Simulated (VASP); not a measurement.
# ZnSnN2 (R-3m) in VASP: further runs

Runs on ZnSnN2. Level: PBE. Tasks: single point.

Everything below comes from runs of VASP 6.6.1. Logs are shortened: lines on timing, memory, paths and dates and some standing lists are left out, and cuts for length are marked.

## Step 1: The cell of the first run

The structure is trigonal, space group R-3m (No. 166). The conventional cell has a = 3.215 Å, b = 3.215 Å, c = 15.343 Å, α = 90.00°, β = 90.00°, γ = 120.00°. Within 3.0 Å of Zn (site symmetry -3m) lie 6 N at 2.29 Å. Sn (site symmetry -3m) has 6 N at 2.22 Å within 2.9 Å. N (site symmetry 3m) has 3 Sn at 2.22 Å and 3 Zn at 2.29 Å within 2.9 Å.

## Step 2: Single point, PBE (epitaxial xy strain +1.5%)

File INCAR:

```
SYSTEM = ZnSnN2
PREC     = Accurate       ! precision mode
ENCUT    = 520            ! plane-wave cutoff, eV
EDIFF    = 1E-6           ! SCF threshold, eV
ISMEAR   = -1             ! smearing method
SIGMA    = 0.02           ! smearing width, eV
LREAL    = .FALSE.        ! projectors in reciprocal space
LASPH    = .TRUE.         ! aspherical terms in the spheres
NELM     = 60             ! most SCF steps
ALGO     = Normal         ! electronic algorithm
ISIF     = 2              ! what is computed and relaxed
LWAVE    = .FALSE.        ! write WAVECAR
LCHARG   = .FALSE.        ! write CHGCAR
GGA      = PE             ! functional
NBANDS   = 26             ! bands
```

File KPOINTS:

```
Automatic mesh
0
G
  10 10 10
  0 0 0
```

File POSCAR:

```
ZnSnN2
1.0
    1.6074424790      0.9280573479      5.1142752031
   -1.6074424790      0.9280573479      5.1142752031
    0.0000000000     -1.8561146959      5.1142752031
Zn Sn N
1 1 2
Direct
    1.0000000000      0.0000000000      0.0000000000
    0.5000000000      0.5000000000      0.5000000000
    0.2462628053      0.2462628053      0.2462628053
    0.7537371947      0.7537371947      0.7537371947
```

Potentials or basis: VASP PAW PBE potentials, release 64 (Zn, Sn_d, N).

Launch:

```bash
cat potpaw_PBE.64/Zn/POTCAR potpaw_PBE.64/Sn_d/POTCAR potpaw_PBE.64/N/POTCAR > POTCAR
mpirun -np 1 vasp_std > vasp.out
```

OUTCAR:

```text
SYSTEM = ZnSnN2
   PREC = Accurate
   ENCUT = 520
   EDIFF = 1E-6
   ISMEAR = -1
   LREAL = .FALSE.
   LASPH = .TRUE.
   NELM = 60
   ISIF = 2
   GGA = PE

 ion  position               nearest neighbor table
   1  0.000  0.000  0.000-   4 2.29   3 2.29   4 2.29   4 2.29   3 2.29   3 2.29   2 3.16   2 3.16
                             2 3.16   2 3.16   2 3.16   2 3.16
   2  0.500  0.500  0.500-   3 2.22   4 2.22   3 2.22   3 2.22   4 2.22   4 2.22   1 3.16   1 3.16
                             1 3.16   1 3.16   1 3.16   1 3.16
   3  0.246  0.246  0.246-   2 2.22   2 2.22   2 2.22   1 2.29   1 2.29   1 2.29
   4  0.754  0.754  0.754-   2 2.22   2 2.22   2 2.22   1 2.29   1 2.29   1 2.29

  LATTYP: Found a trigonal (rhomboedric) cell.
 ALAT       =     5.4406775881
 COS(alpha) =     0.8254198363

  Lattice vectors:

 A1 = (   1.6074424790,   0.9280573479,   5.1142752031)
 A2 = (  -1.6074424790,   0.9280573479,   5.1142752031)
 A3 = (   0.0000000000,  -1.8561146959,   5.1142752031)

Analysis of symmetry for initial positions (statically):
=====================================================================
 Subroutine PRICEL returns:
 Original cell was already a primitive cell.

 Routine SETGRP: Setting up the symmetry group for a
 trigonal (rhombohedral) supercell.

 Subroutine GETGRP returns: Found 12 space group operations
 (whereof 12 operations were pure point group operations)
 out of a pool of 12 trial point group operations.

The static configuration has the point symmetry D_3d.

Analysis of symmetry for dynamics (positions and initial velocities):
=====================================================================
 Subroutine PRICEL returns:
 Original cell was already a primitive cell.

 Routine SETGRP: Setting up the symmetry group for a
 trigonal (rhombohedral) supercell.

 Subroutine GETGRP returns: Found 12 space group operations
 (whereof 12 operations were pure point group operations)
 out of a pool of 12 trial point group operations.

The dynamic configuration has the point symmetry D_3d.

 Subroutine INISYM returns: Found 12 space group operations
 (whereof 12 operations are pure point group operations),
 and found     1 'primitive' translations

----------------------------------------------------------------------------------------

                                     Primitive cell

  volume of cell :      45.7768

[... 91 lines left out ...]
   NELM   =     60;   NELMIN=  2; NELMDL= -5     # of ELM steps
   EDIFF  = 0.1E-05   stopping-criterion for ELM
   LREAL  =      F    real-space projection
   EDIFFG = 0.1E-04   stopping-criterion for IOM
   NSW    =      0    number of steps for IOM
   IBRION =     -1    ionic relax: 0-MD 1-quasi-New 2-CG
   NFREE  =      0    steps in history (QN), initial steepest desc. (CG)
   ISIF   =      2    stress and relaxation
   ISYM   =      2    0-nonsym 1-usesym 2-fastsym
   POTIM  = 0.5000    time-step for ionic-motion
   TEBEG  =    0.0;   TEEND  =   0.0 temperature during run
   PSTRESS=    0.0 pullay stress
   NELECT =      36.0000    total number of electrons
   NUPDOWN=      -1.0000    fix difference up-down
   EMIN   =  10.00;   EMAX   =-10.00  energy-range for DOS
   EFERMI =   0.00;   METHOD = LEGACY
   ISMEAR =    -1;   SIGMA  =   0.02  broadening in eV -4-tet -1-fermi 0-gaus
   EFERMI_NEDOS =   21; number of points for ismear=-14 and -15
   IALGO  =     38    algorithm
   IMIX   =      4    mixing-type and parameters
     AMIX     =   0.40;   BMIX     =  1.00
     AMIX_MAG =   1.60;   BMIX_MAG =  1.00
  volume/ion in A,a.u.               =      11.44        77.23
  Fermi-wavevector in a.u.,A,eV,Ry     =   1.511102  2.855569 31.067944  2.283429
  Thomas-Fermi vector in A             =   2.621204
   LORBIT       =      0    0 simple, 1 ext, 2 COOP (PROOUT), +10 PAW based schemes
   GGA     = PE    functional components
   LHFCALC =     F    Hartree Fock is set to
   AEXX    =    0.0000 exact exchange contribution
   IVDW    =     0    specifies the selected vdW correction
   LEPSILON=     F    determine dielectric tensor
   LRPA    =     F    only Hartree local field effects (RPA)
 non-spin polarized calculation
  energy-cutoff  :      520.00
  volume of cell :       45.78
 maximum number of plane-waves:      1252
   NGX = 21   NGY = 21   NGZ = 21

 number of electron      35.9999996 magnetization

 Free energy of the ion-electron system (eV)
  ---------------------------------------------------
  ext. energy  EPLUGINS =         0.00000000
  ---------------------------------------------------
  free energy    TOTEN  =       -20.32465408 eV

  energy without entropy =      -20.32465406  energy(sigma->0) =      -20.32465407

 E-fermi :   7.6385     XC(G=0): -12.2197

 val. band max:        7.3757377016   @ k =  -0.2000   0.2000   0.0000
 cond. band min:       7.8553332338   @ k =   0.0000   0.0000   0.0000
 fundamental gap:      0.4795955322
 Fermi energy:         7.6384549288

 k-point     1 :       0.0000    0.0000    0.0000
  band No.  band energies     occupation
      1     -13.7007      2.00000
      2     -13.6849      2.00000
      3     -13.6849      2.00000
      4     -13.5306      2.00000
      5     -13.5306      2.00000
      6      -9.0974      2.00000
[... 685 lines left out ...]
     25      17.2462      0.00000
     26      18.7516      0.00000

 [... further k-points ...]

------------------------ aborting loop because EDIFF is reached ----------------------------------------

  FORCE on cell =-STRESS in cart. coord.  units (eV):
  Direction    XX          YY          ZZ          XY          YZ          ZX
  --------------------------------------------------------------------------------------
  -------------------------------------------------------------------------------------
  Total        0.1194026      0.1194026      1.8041259      0.0000000     -0.0000000      0.0000000
  in kB        4.1790620      4.1790620     63.1439625      0.0000000     -0.0000000      0.0000000
  external PRESSURE =      23.8340288 kB  Pullay stress =       0.0000000 kB

 VOLUME and BASIS-vectors are now :
 -----------------------------------------------------------------------------
  energy-cutoff  :      520.00
  volume of cell :       45.78
      direct lattice vectors                 reciprocal lattice vectors
     1.607442479  0.928057348  5.114275203     0.311053121  0.179586603  0.065177043
    -1.607442479  0.928057348  5.114275203    -0.311053121  0.179586603  0.065177043
     0.000000000 -1.856114696  5.114275203     0.000000000 -0.359173206  0.065177043

 POSITION                                       TOTAL-FORCE (eV/Angst)
 -----------------------------------------------------------------------------------
      0.00000      0.00000      0.00000        -0.000000     -0.000000      0.000000
      0.00000     -0.00000      7.67141         0.000000     -0.000000      0.000000
      0.00000     -0.00000      3.77837         0.000000     -0.000000      0.176903
      0.00000     -0.00000     11.56446         0.000000      0.000000     -0.176903
 -----------------------------------------------------------------------------------
    total drift:                               -0.000000     -0.000000      0.000000

  FREE ENERGIE OF THE ION-ELECTRON SYSTEM (eV)
  ---------------------------------------------------
  free  energy   TOTEN  =       -20.3246540811 eV

  energy  without entropy=      -20.3246540604  energy(sigma->0) =      -20.32465407
```

stdout:

```text
POSCAR found type information on POSCAR ZnSnN
 POSCAR found :  3 types and       4 ions
 scaLAPACK will be used
 LDA part: xc-table for (Slater+PW92), standard interpolation
 POSCAR, INCAR and KPOINTS ok, starting setup
 FFT: planning ... GRIDC
 FFT: planning ... GRID_SOFT
 FFT: planning ... GRID
 WAVECAR not read
 entering main loop
```

Wall time 5.3 min (1 thread of Intel Xeon Platinum 8259CL at 2.50GHz (Skylake/Cascade Lake), shared host); peak memory 0.33 GiB.

What came out:

```
Free energy            : -20.3247 eV
Pressure               : 2.4 GPa
Largest force          : 0.177 eV/Å
Band gap on the k mesh : 0.48 eV (least direct gap 0.72 eV)
```

Forces in eV/Å, atoms in the order of the input:
```
Zn   0.000  0.000  0.000
Sn   0.000  0.000  0.000
N    0.000  0.000  0.177
N    0.000  0.000 -0.177
```

Stress tensor (GPa, compression positive):
```
0.42 0.00 0.00
0.00 0.42 0.00
0.00 0.00 6.31
```

Caveat: the cell differs from its parent crystal (epitaxial xy strain +1.5%); the stress differs along the axes, from 0 to 6 GPa; semilocal functionals underestimate gaps, and a narrow one can read as zero; spin-orbit coupling is left out, which moves the levels of the heavy elements.

## Step 3: Single point, PBE (strain +2.0%)

File INCAR:

```
PREC = Accurate ; ENCUT = 520
EDIFF = 1E-7 ; ISMEAR = -1
SIGMA = 0.02 ; LREAL = F
LASPH = T ; NELM = 100
ALGO = Normal ; ISIF = 2
LWAVE = F ; LCHARG = F
GGA = PE ; NBANDS = 26
```

File KPOINTS:

```
regular mesh
0
Gamma
  10 10 10
```

File POSCAR:

```
ZnSnN2
1.0
    1.6153609148      0.9326290590      5.2528138216
   -1.6153609148      0.9326290590      5.2528138216
    0.0000000000     -1.8652581180      5.2528138216
Zn Sn N
1 1 2
Direct
    1.0000000000      0.0000000000      0.0000000000
    0.5000000000      0.5000000000      0.5000000000
    0.2452614089      0.2452614089      0.2452614089
    0.7547385911      0.7547385911      0.7547385911
```

Potentials or basis: VASP PAW PBE potentials, release 64 (Zn, Sn_d, N).

Launch:

```bash
cat potpaw_PBE.64/Zn/POTCAR potpaw_PBE.64/Sn_d/POTCAR potpaw_PBE.64/N/POTCAR > POTCAR
mpirun -np 1 vasp_std > vasp.out
```

OUTCAR:

```text
PREC = Accurate
   ENCUT = 520
   EDIFF = 1E-7
   ISMEAR = -1
   LREAL = F
   LASPH = T
   NELM = 100
   ISIF = 2
   GGA = PE

 ion  position               nearest neighbor table
   1  0.000  0.000  0.000-   4 2.32   4 2.32   3 2.32   3 2.32   4 2.32   3 2.32   2 3.22   2 3.22
                             2 3.22   2 3.22   2 3.22   2 3.22
   2  0.500  0.500  0.500-   3 2.24   3 2.24   4 2.24   4 2.24   3 2.24   4 2.24   1 3.22   1 3.22
                             1 3.22   1 3.22   1 3.22   1 3.22
   3  0.245  0.245  0.245-   2 2.24   2 2.24   2 2.24   1 2.32   1 2.32   1 2.32
   4  0.755  0.755  0.755-   2 2.24   2 2.24   2 2.24   1 2.32   1 2.32   1 2.32

  LATTYP: Found a trigonal (rhomboedric) cell.
 ALAT       =     5.5741583124
 COS(alpha) =     0.8320381929

  Lattice vectors:

 A1 = (   1.6153609148,   0.9326290590,   5.2528138216)
 A2 = (  -1.6153609148,   0.9326290590,   5.2528138216)
 A3 = (   0.0000000000,  -1.8652581180,   5.2528138216)

Analysis of symmetry for initial positions (statically):
=====================================================================
 Subroutine PRICEL returns:
 Original cell was already a primitive cell.

 Routine SETGRP: Setting up the symmetry group for a
 trigonal (rhombohedral) supercell.

 Subroutine GETGRP returns: Found 12 space group operations
 (whereof 12 operations were pure point group operations)
 out of a pool of 12 trial point group operations.

The static configuration has the point symmetry D_3d.

Analysis of symmetry for dynamics (positions and initial velocities):
=====================================================================
 Subroutine PRICEL returns:
 Original cell was already a primitive cell.

 Routine SETGRP: Setting up the symmetry group for a
 trigonal (rhombohedral) supercell.

 Subroutine GETGRP returns: Found 12 space group operations
[... 124 lines left out ...]
   IALGO  =     38    algorithm
   IMIX   =      4    mixing-type and parameters
     AMIX     =   0.40;   BMIX     =  1.00
     AMIX_MAG =   1.60;   BMIX_MAG =  1.00
  volume/ion in A,a.u.               =      11.87        80.10
  Fermi-wavevector in a.u.,A,eV,Ry     =   1.492800  2.820984 30.319944  2.228453
  Thomas-Fermi vector in A             =   2.605282
   LORBIT       =      0    0 simple, 1 ext, 2 COOP (PROOUT), +10 PAW based schemes
   GGA     = PE    functional components
   LHFCALC =     F    Hartree Fock is set to
   AEXX    =    0.0000 exact exchange contribution
   IVDW    =     0    specifies the selected vdW correction
   LEPSILON=     F    determine dielectric tensor
   LRPA    =     F    only Hartree local field effects (RPA)
 non-spin polarized calculation
  energy-cutoff  :      520.00
  volume of cell :       47.48
 maximum number of plane-waves:      1296
 NGX is ok and might be reduce to    42

 number of electron      36.0000012 magnetization

 Free energy of the ion-electron system (eV)
  ---------------------------------------------------
  ext. energy  EPLUGINS =         0.00000000
  ---------------------------------------------------
  free energy    TOTEN  =       -20.33000312 eV

  energy without entropy =      -20.33000110  energy(sigma->0) =      -20.33000211

 E-fermi :   7.0396     XC(G=0): -12.0183

 val. band max:        6.8797673010   @ k =  -0.2000   0.2000   0.0000
 cond. band min:       7.1550332148   @ k =   0.0000   0.0000   0.0000
 fundamental gap:      0.2752659139
 Fermi energy:         7.0395878524

 k-point     1 :       0.0000    0.0000    0.0000
  band No.  band energies     occupation
      1     -14.1009      2.00000
      2     -14.0955      2.00000
      3     -14.0955      2.00000
      4     -13.9419      2.00000
      5     -13.9419      2.00000
      6      -9.2561      2.00000
[... 685 lines left out ...]
     25      16.4027      0.00000
     26      17.9710      0.00000

 [... further k-points ...]

------------------------ aborting loop because EDIFF is reached ----------------------------------------

  FORCE on cell =-STRESS in cart. coord.  units (eV):
  Direction    XX          YY          ZZ          XY          YZ          ZX
  --------------------------------------------------------------------------------------
  -------------------------------------------------------------------------------------
  Total       -1.0440343     -1.0440343     -0.7050330      0.0000000      0.0000000      0.0000000
  in kB      -35.2292658    -35.2292658    -23.7902078      0.0000000      0.0000000      0.0000000
  external PRESSURE =     -31.4162464 kB  Pullay stress =       0.0000000 kB

 VOLUME and BASIS-vectors are now :
 -----------------------------------------------------------------------------
  energy-cutoff  :      520.00
  volume of cell :       47.48
      direct lattice vectors                 reciprocal lattice vectors
     1.615360915  0.932629059  5.252813822     0.309528351  0.178706277  0.063458052
    -1.615360915  0.932629059  5.252813822    -0.309528351  0.178706277  0.063458052
     0.000000000 -1.865258118  5.252813822     0.000000000 -0.357412553  0.063458052

 POSITION                                       TOTAL-FORCE (eV/Angst)
 -----------------------------------------------------------------------------------
      0.00000      0.00000      0.00000        -0.000000      0.000000     -0.000000
      0.00000      0.00000      7.87922         0.000000      0.000000      0.000000
      0.00000      0.00000      3.86494        -0.000000      0.000000      0.173215
      0.00000      0.00000     11.89350        -0.000000     -0.000000     -0.173215
 -----------------------------------------------------------------------------------
    total drift:                               -0.000000      0.000000      0.000000

  FREE ENERGIE OF THE ION-ELECTRON SYSTEM (eV)
  ---------------------------------------------------
  free  energy   TOTEN  =       -20.3300031243 eV

  energy  without entropy=      -20.3300010957  energy(sigma->0) =      -20.33000211
```

OSZICAR:

```text
N       E                     dE             d eps       ncg     rms          rms(c)
DAV:   1     0.305300072266E+03    0.30530E+03   -0.18158E+04  6258   0.221E+03
DAV:   2     0.151424876379E+02   -0.29016E+03   -0.27619E+03  6264   0.468E+02
DAV:   3    -0.226840072671E+02   -0.37826E+02   -0.37140E+02  6930   0.153E+02
DAV:   4    -0.239994231877E+02   -0.13154E+01   -0.13074E+01  7074   0.300E+01
DAV:   5    -0.240198069678E+02   -0.20384E-01   -0.20377E-01  7038   0.400E+00    0.114E+01
DAV:   6    -0.202167313346E+02    0.38031E+01   -0.79025E+00  9966   0.698E+01    0.586E+00
DAV:   7    -0.203729765938E+02   -0.15625E+00   -0.24873E+00  6224   0.127E+01    0.340E+00
DAV:   8    -0.203453923698E+02    0.27584E-01   -0.21717E-01  7706   0.392E+00    0.108E+00
DAV:   9    -0.203300192923E+02    0.15373E-01   -0.35073E-02  8792   0.205E+00    0.284E-01
DAV:  10    -0.203298936801E+02    0.12561E-03   -0.69458E-03  6898   0.594E-01    0.149E-01
DAV:  11    -0.203300191286E+02   -0.12545E-03   -0.54328E-04  6622   0.198E-01    0.282E-02
DAV:  12    -0.203300022465E+02    0.16882E-04   -0.10916E-04  8470   0.103E-01    0.174E-02
DAV:  13    -0.203300036936E+02   -0.14471E-05   -0.11485E-05  6374   0.316E-02    0.101E-02
DAV:  14    -0.203300031089E+02    0.58473E-06   -0.35738E-06  7998   0.147E-02    0.209E-03
DAV:  15    -0.203300031243E+02   -0.15469E-07   -0.43870E-07  6916   0.505E-03
   1 F= -.20330003E+02 E0= -.20330002E+02  d E =-.202866E-05
```

stdout:

```text
POSCAR found type information on POSCAR ZnSnN
 POSCAR found :  3 types and       4 ions
 scaLAPACK will be used
 LDA part: xc-table for (Slater+PW92), standard interpolation
 POSCAR, INCAR and KPOINTS ok, starting setup
 FFT: planning ... GRIDC
 FFT: planning ... GRID_SOFT
 FFT: planning ... GRID
 WAVECAR not read
 entering main loop
```

Wall time 6.8 min (1 thread of Intel Xeon Platinum 8259CL at 2.50GHz (Skylake/Cascade Lake), shared host); peak memory 0.35 GiB.

What came out:

| Property | Result |
| --- | --- |
| Free energy | -20.3300 eV |
| Pressure | -3.1 GPa |
| Largest force | 0.173 eV/Å |
| Band gap on the k mesh | 0.28 eV (least direct gap 0.49 eV) |

Forces in eV/Å, atoms in the order of the input:
```
Zn   0.000  0.000  0.000
Sn   0.000  0.000  0.000
N    0.000  0.000  0.173
N    0.000  0.000 -0.173
```

Stress tensor (GPa, compression positive):
```
-3.52  0.00  0.00
 0.00 -3.52  0.00
 0.00  0.00 -2.38
```

Caveat: the cell differs from its parent crystal (strain +2.0%); the cell stands under tension; semilocal functionals underestimate gaps, and a narrow one can read as zero; spin-orbit coupling is left out, which moves the levels of the heavy elements. A k mesh can miss the band edges.
